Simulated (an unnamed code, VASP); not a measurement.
## Two plane-wave programs on Na

```xyz
2
Lattice="3.7948 0.0000 0.0000 -1.8974 3.2864 0.0000 0.0000 0.0000 6.1030" Properties=species:S:1:pos:R:3 pbc="T T T"
Na   -0.7093    2.1909    1.5258
Na    2.6067    1.0955    4.5773
```

Change from the starting cell: mode 4 frozen in at -0.700 Å, equal normal strain along x and y +0.0133.

Alike in both runs: task single point; functional PBE; k mesh 15 × 15 × 8; occupations gaussian, width 0.15 eV; no spin polarisation.

```csv
,VASP,unnamed code
version,VASP 6.6.1,unnamed code
potentials or method,"VASP PAW PBE potentials, release 64 (Na_pv)","scalar-relativistic, plane waves, PAW"
plane-wave cutoff (eV),520,520
valence electrons in the cell,14,18
```

|  | VASP | unnamed code | unnamed code less VASP |
| --- | --- | --- | --- |
| gap on the k mesh at the Fermi level (eV) | none | none | - |
| pressure (GPa) | 0.0 | 0.0 | -0.01 |
| traceless stress, the component that is largest in VASP (GPa) | 0.99 | 0.99 | -0.004 |
| rms of the force components (eV/Å) | 0.089 | 0.089 | -0.0007 |

Atom by atom the forces differ by 0.001 eV/Å (rms over components). A gap of «none» marks a metal or a gap that the smearing closes. The functional is the same, so the differences come from potentials, cutoffs and numerics. VASP's potentials hold 14 valence electrons a cell and the unnamed code's 18, so a difference there can come from the potentials and not from the codes.

Run times:

- unnamed code: 11 s of wall time on 1 thread of an AMD EPYC 9R45 (Zen 5), started by `dft run input.yaml --threads 1 --pin off --max-ram 2048MiB --backend cpu --events-out ev --progress --plain --runs-dir out`.

Each run was timed once on a shared host, so it is rough. A time includes anything else that the run computed. The unnamed code was a development build.
